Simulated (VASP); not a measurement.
A run of VASP 6.6.1:

The input POSCAR:

```
C
1.0
    2.4561850976      0.0000000000      0.0000000000
   -1.2280925488      2.1271186909      0.0000000000
    0.0000000000      0.0000000000     28.0000000000
C
2
Direct
    0.3333333333      0.6666666667      0.5000000180
    0.6666666667      0.3333333333      0.4999999820
```

Contents of INCAR.step1:

```
PREC     = Accurate       # precision mode
ENCUT    = 520            # plane-wave cutoff, eV
ISMEAR   = 0              # smearing method
SIGMA    = 0.1            # smearing width, eV
LREAL    = F              # projectors in reciprocal space
LASPH    = T              # aspherical terms in the spheres
NELM     = 80             # most SCF steps
LDIPOL   = T            
IDIPOL   = 3            
DIPOL    = 0.5 0.5 0.500
NBANDS   = 11             # bands
GGA      = PE             # functional
ALGO     = Normal         # electronic algorithm
EDIFF    = 1E-4           # SCF threshold, eV
LWAVE    = T              # write WAVECAR
LCHARG   = F              # write CHGCAR
```

The input INCAR.step2:

```
PREC     = Accurate       # precision mode
ENCUT    = 520            # plane-wave cutoff, eV
EDIFF    = 1E-6           # SCF threshold, eV
ISMEAR   = 0              # smearing method
SIGMA    = 0.1            # smearing width, eV
LREAL    = F              # projectors in reciprocal space
LASPH    = T              # aspherical terms in the spheres
NELM     = 80             # most SCF steps
ALGO     = Normal         # electronic algorithm
ISIF     = 2              # what is computed and relaxed
LWAVE    = F              # write WAVECAR
LCHARG   = T              # write CHGCAR
LDIPOL   = T            
IDIPOL   = 3            
DIPOL    = 0.5 0.5 0.500
METAGGA  = R2SCAN         # meta-GGA
LMIXTAU  = T            
LELF     = T              # ELF
LVHAR    = T            
LVACPOTAV= T            
NBANDS   = 11             # bands
ISTART   = 1
```

KPOINTS

```
Automatic mesh
0
Gamma
  21 21 1
```

Potentials or basis: VASP PAW PBE potentials, release 64 (C).

Run with:

```sh
$ cat potpaw_PBE.64/C/POTCAR > POTCAR
$ cp INCAR.step1 INCAR
$ mpirun -np 1 vasp_std > vasp.out
$ cp INCAR.step2 INCAR
$ mpirun -np 1 vasp_std > vasp.out
```

Hardware: 1 thread of Intel(R) Xeon(R) Platinum 8259CL CPU @ 2.50GHz (Skylake/Cascade Lake), with other jobs on the host.

Task: Estimate the wall time of this run.

Result: Wall time 4.6 min on 1 thread of Intel(R) Xeon(R) Platinum 8259CL CPU @ 2.50GHz (Skylake/Cascade Lake), with other jobs on the host, peak memory 0.29 GiB. Counts: k points 48.
